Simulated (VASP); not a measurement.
K:

```
K
1.0
     3.39727    0.00000    0.00000
    -1.69864    2.94213    0.00000
     0.00000    0.00000    5.54828
K
2
Direct
  0.33333 0.66667 0.25000
  0.66667 0.33333 0.75000
```

This isn't the form of K at room conditions, which is bcc.

```yaml
Program: VASP 6.6.1
Task: relaxation of cell and atoms
Functional: PBEsol
Potentials_or_basis: VASP PAW PBE potentials, release 64 (K_sv)
Cutoff: 600 eV
k_mesh: 6 × 6 × 4
Occupations: gaussian, width 0.1 eV
Spin: no spin polarisation
```

At the start: pressure 17.7 GPa; volume 27.73 Å³/atom.

Task: Where does the relaxation end?

Result: Over 8 steps the energy falls by 1229.2 meV/atom and the volume is 70.38 Å³/atom (+153.8 %); space group P6_3/mmc (No. 194, to 0.1 Å) before and after.

The path:
```
step  energy change (eV)  largest force (eV/Å)  pressure (GPa)  volume (Å³)
   1              0.0000                0.0000           17.74        55.46
   2             -1.8401                0.0000            5.25        83.93
   3             -2.3666                0.0000            1.28       113.10
   4             -2.4460                0.0000            0.35       129.61
   5             -2.4557                0.0000            0.03       138.43
   6             -2.4556                0.0000           -0.04       140.62
   7             -2.4569                0.0000           -0.04       140.67
   8             -2.4585                0.0000           -0.05       140.76
```

Final structure:
```cif
data_structure
_symmetry_space_group_name_H-M 'P 1'
_symmetry_Int_Tables_number 1
_cell_length_a 4.6638
_cell_length_b 4.6638
_cell_length_c 7.4725
_cell_angle_alpha 90.000
_cell_angle_beta 90.000
_cell_angle_gamma 120.000
_cell_volume 140.76
loop_
_atom_site_label
_atom_site_type_symbol
_atom_site_fract_x
_atom_site_fract_y
_atom_site_fract_z
_atom_site_occupancy
K1 K 0.33333 0.66667 0.25000 1
K2 K 0.66667 0.33333 0.75000 1
```

Caveat: the volume moved by over 15 % at a fixed basis, so the end points are rough; the PAW data sets were made with another functional, which shifts forces and pressure a little.

The PBEsol cell relaxation behind this (2 atoms in its input) took 72 s of wall time on one MPI rank of Intel Xeon 6975P-C (Granite Rapids). Command: `mpirun -np 1 vasp_std > vasp.out`. The host was shared, so the time is rough.
